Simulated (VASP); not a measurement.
# TiGeSe4: single point with PBE

TiGeSe4:

```
Ti Ge Se
1.0
     3.58542    0.00059    0.00174
    -1.79214    3.10478   -0.00417
     0.00594   -0.02573   27.50087
Ti Ge Se
2 2 8
Direct
  0.00740 0.98465 0.99933
  0.00464 0.00244 0.50018
  0.01186 0.02163 0.24978
  0.97552 0.98994 0.75068
  0.67156 0.33535 0.44446
  0.67344 0.31787 0.94361
  0.67847 0.35414 0.19412
  0.64218 0.32270 0.69501
  0.34544 0.68930 0.30546
  0.30912 0.65790 0.80635
  0.34119 0.65329 0.05507
  0.33918 0.67078 0.55595
```

```json
{
 "Program": "VASP 6.6.1",
 "Task": "single point",
 "Functional": "PBE",
 "Potentials or basis": "VASP PAW PBE potentials, release 64 (Ti_sv, Ge_d, Se)",
 "Cutoff": "520 eV",
 "k mesh": "6 × 6 × 1",
 "Occupations": "gaussian, width 0.2 eV",
 "Spin": "no spin polarisation",
 "Dipole correction": "no",
 "Further INCAR settings": "ALGO = Normal; EDIFF = 1e-06; NBANDS = 62"
}
```

```json
{
 "Pressure": "0.1 GPa",
 "Largest force": "0.028 eV/Å",
 "Band gap on the k mesh": "zero (bands 50 and 51 overlap by 0.58 eV)"
}
```

Forces on the atoms (eV/Å):
```
Ti  -0.007  0.010  0.002
Ti   0.005  0.007  0.007
Ge   0.000  0.003  0.004
Ge  -0.002  0.004 -0.003
Se   0.001 -0.002 -0.019
Se   0.007 -0.003 -0.020
Se   0.000 -0.003 -0.028
Se   0.001 -0.001 -0.027
Se   0.000 -0.001  0.026
Se   0.004 -0.003  0.027
Se  -0.003 -0.005  0.020
Se  -0.007 -0.005  0.012
```

Levels at points of the mesh, in eV from the Fermi level:
| k point | band 48 | band 49 | band 50 | band 51 | band 52 | band 53 |
| --- | --- | --- | --- | --- | --- | --- |
| (0.00, 0.00, 0.00) | 0.37 | 0.37 | 0.38 | 0.44 | 0.44 | 0.44 |
| (0.50, 0.00, 0.00) | -1.12 | -0.60 | -0.60 | -0.20 | -0.11 | 0.04 |
| (0.00, 0.50, 0.00) | -1.13 | -0.60 | -0.60 | -0.20 | -0.11 | 0.04 |
| (0.50, 0.50, 0.00) | -1.13 | -0.60 | -0.60 | -0.20 | -0.11 | 0.04 |

Run time: 10 min on 1 thread of Intel(R) Xeon(R) Platinum 8259CL CPU @ 2.50GHz (Skylake/Cascade Lake), on a shared host, peak memory 0.58 GiB.
